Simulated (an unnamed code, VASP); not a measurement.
Mo in VASP and in the unnamed code

File INCAR:

```
ALGO = Normal
EDIFF = 1E-7
ENCUT = 520
ISIF = 2
ISMEAR = -1
LASPH = True
LCHARG = False
LREAL = False
LWAVE = False
NBANDS = 13
NELM = 100
PREC = Accurate
SIGMA = 0.1
```

KPOINTS

```
k-points
0
Gamma
  15 15 15
```

File POSCAR:

```
Mo
1.0
   -1.5565618036      1.5565618036      1.5565618036
    1.5565618036     -1.5565618036      1.5565618036
    1.5565618036      1.5565618036     -1.5565618036
Mo
1
Direct
    0.0000000000      0.0000000000      0.0000000000
```

Input for the unnamed code:

```yaml
crystal:
  lattice:
    - [-1.5565618036, 1.5565618036, 1.5565618036]
    - [1.5565618036, -1.5565618036, 1.5565618036]
    - [1.5565618036, 1.5565618036, -1.5565618036]
  atoms:
    - { symbol: Mo, position: [0.0, 0.0, 0.0] }
hamiltonian:
  xc: lda
  pseudopotentials:
    kind: paw
    paw:
      Mo: "pseudopotentials/Mo.paw"
basis:
  ecutwfc: 420
  fft_grid_basis: typed
kpoints:
  mp_grid: { grid: [15, 15, 15], shift: [0, 0, 0] }
magnetization:
  spin_polarized: false
scf:
  occupations: { method: fermi_dirac, width: 0.1 }
  lower_state_search: "off"
output:
  stress: true
```

Alike in both runs: task single point; functional LDA; k mesh 15 × 15 × 15; occupations fermi-dirac, width 0.1 eV; no spin polarisation.

```csv
,VASP,unnamed code
version,VASP 6.6.1,unnamed code
potentials or method,"VASP PAW LDA potentials, release 64 (Mo_sv), cutoff 520 eV","plane waves (420 eV) with PAW, scalar-relativistic"
valence electrons in the cell,14,14
```

```csv
,VASP,unnamed code,unnamed code less VASP
pressure (GPa),1.0,-0.2,-1.21
```

LDA's correlation is that of Perdew and Zunger in VASP and of Perdew and Wang (1992) in the unnamed code.

Run times:

|  | VASP | unnamed code |
| --- | --- | --- |
| wall time | not given | 0.8 s |
| run on | 1 core | 2 threads |
| processor | Intel Xeon Platinum 8259CL (Skylake/Cascade Lake) | Arm Neoverse V1 |
| launch command | `mpirun -np 1 vasp_std > vasp.out` | `dft run input.yaml --threads 2 --pin off --max-ram 5120MiB --backend cpu --events-out ev --progress --plain --runs-dir out` |

Each time is that of a single run on a host shared with other jobs, which can slow it. A run may also have computed things that aren't shown. The unnamed code was a development build. These times show the scale of the cost.
